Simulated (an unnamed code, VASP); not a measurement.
# Sb: VASP beside the unnamed code

```
CELL_PARAMETERS angstrom
3.12240 0.00000 0.00000
0.00000 4.34752 0.00000
-0.03891 0.00000 4.40585
ATOMIC_POSITIONS crystal
Sb 0.01139 0.25000 0.24117
Sb 0.98861 0.75000 0.75883
```

Alike in both runs: task relaxation of cell and atoms; functional PBE; dispersion D3(BJ); k mesh 9 × 6 × 6; occupations fermi-dirac, width 0.05 eV; no spin polarisation.

|  | VASP | unnamed code |
| --- | --- | --- |
| version | VASP 6.6.1 | unnamed code |
| potentials or method | VASP PAW PBE potentials, release 64 (Sb) | unnamed-code PAW |
| plane-wave cutoff (eV) | 600 | 420 |
| valence electrons in the cell | 10 | 30 |

VASP gave:

| Property | Result |
| --- | --- |
| gap on the k mesh at the Fermi level, each at its own relaxed structure (eV) | none |
| relaxed volume (Å³/atom) | 28.62 |
| relaxed length of the cell vector where the two differ most in proportion (Å) | 4.286 |

Q: Which values does the unnamed code return?

A: gap on the k mesh at the Fermi level, each at its own relaxed structure (eV): none; relaxed volume (Å³/atom): 28.62; relaxed length of the cell vector where the two differ most in proportion (Å): 4.302.

A gap of «none» marks a metal or a gap that the smearing closes. VASP's potentials hold 10 valence electrons a cell and the unnamed code's 30, so a difference there can come from the potentials and not from the codes.

Spin-orbit coupling is off throughout. Noted on the unnamed code's run: the plane-wave basis is chosen anew once the cell has moved, so the energies of steps on either side of that aren't comparable.

How long it took:

|  | VASP | unnamed code |
| --- | --- | --- |
| wall time | not given | 28 s |
| run on | 1 core | 2 threads |
| processor | Intel Xeon 6975P-C (Granite Rapids) | Arm Neoverse V2 |
| launch command | `mpirun -np 1 vasp_std > vasp.out` | `dft run input.yaml --threads 2 --pin off --max-ram 5632MiB --backend cpu --events-out ev --progress --plain --runs-dir out` |

Each run was timed once on a shared host, so it is rough. The unnamed code's time covers its whole relaxation, of 9 steps. The unnamed code was a development build.
